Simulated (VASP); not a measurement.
The system is Mg2O3.

```
Mg O
1.0
     1.46022   -4.77093    0.00000
     1.46022    4.77093    0.00000
     0.00000    0.00000    7.10969
Mg O
4 6
Direct
  0.24417 0.75583 0.75000
  0.75583 0.24417 0.25000
  0.50000 0.50000 0.00000
  0.50000 0.50000 0.50000
  0.59917 0.40083 0.75000
  0.85687 0.14313 0.92950
  0.40083 0.59917 0.25000
  0.14313 0.85687 0.07050
  0.85687 0.14313 0.57050
  0.14313 0.85687 0.42950
```

The cell was generated, and may not be a known phase.

| Quantity | Value |
| --- | --- |
| Program | VASP 6.6.1 |
| Task | relaxation of cell and atoms |
| Functional | PBE |
| Potentials or basis | VASP PAW PBE potentials, release 64 (Mg, O) |
| Cutoff | 600 eV |
| k mesh | 6 × 6 × 3 |
| Occupations | gaussian, width 0.2 eV |
| Spin | no spin polarisation |

At the start: pressure 3.2 GPa; volume 9.91 Å³/atom.

Where does the relaxation end?

Over 23 steps the energy falls by 312.2 meV/atom and the volume is 10.16 Å³/atom (+2.6 %); space group Cmcm (No. 63, to 0.1 Å) before and after.

The path:
| step | energy change (eV) | largest force (eV/Å) | pressure (GPa) | volume (Å³) |
| --- | --- | --- | --- | --- |
| 1 | 0.0000 | 1.0122 | 3.16 | 99.06 |
| 2 | -0.3865 | 1.0621 | -1.46 | 101.84 |
| 3 | -0.9170 | 1.4432 | -8.85 | 108.74 |
| 4 | -1.1389 | 1.5685 | -8.50 | 108.37 |
| 5 | -1.7233 | 1.8968 | -6.63 | 107.15 |
| 6 | 0.0415 | 7.3512 | 8.89 | 104.14 |
| 7 | -1.7703 | 1.9471 | -6.21 | 106.86 |
| 8 | -1.7737 | 2.1432 | -1.75 | 105.57 |
| 9 | -1.8661 | 2.0285 | -4.85 | 106.36 |
| 10 | -1.8766 | 2.0638 | -4.06 | 106.12 |
| 11 | -2.2121 | 1.9460 | -2.15 | 104.44 |
| 12 | -2.3842 | 2.0297 | 1.73 | 102.21 |
| 13 | -2.7298 | 1.6518 | 1.47 | 101.51 |
| 14 | -2.9806 | 1.0206 | 3.00 | 100.10 |
| 15 | -2.9858 | 1.0971 | 2.61 | 100.30 |
| 16 | -3.0608 | 0.5066 | 0.64 | 101.08 |
| 17 | -3.0804 | 0.3281 | -0.91 | 101.78 |
| 18 | -3.0932 | 0.2774 | -0.56 | 101.56 |
| 19 | -3.1132 | 0.1297 | 0.50 | 100.88 |
| 20 | -3.1139 | 0.1752 | 0.77 | 100.73 |
| 21 | -3.1187 | 0.1094 | 0.41 | 101.06 |
| 22 | -3.1210 | 0.0881 | -0.04 | 101.51 |
| 23 | -3.1221 | 0.0591 | 0.01 | 101.59 |

Final structure:
```
CELL_PARAMETERS angstrom
1.50837 -5.24976 0.00000
1.50837 5.24976 0.00000
0.00000 0.00000 6.41453
ATOMIC_POSITIONS crystal
Mg 0.23214 0.76786 0.75000
Mg 0.76786 0.23214 0.25000
Mg 0.50000 0.50000 0.00000
Mg 0.50000 0.50000 0.50000
O 0.61069 0.38931 0.75000
O 0.87191 0.12809 0.87078
O 0.38931 0.61069 0.25000
O 0.12809 0.87191 0.12922
O 0.87191 0.12809 0.62922
O 0.12809 0.87191 0.37078
```

Caveat: the relaxation stopped at a loose force limit of 0.08 eV/Å, so its end isn't a converged minimum.

Cost: the PBE cell relaxation behind this (10 atoms in its input) took 19 min on one MPI rank of Intel Xeon 6975P-C (Granite Rapids). The command was `mpirun -np 1 vasp_std > vasp.out`. The host was shared, so the time is rough.
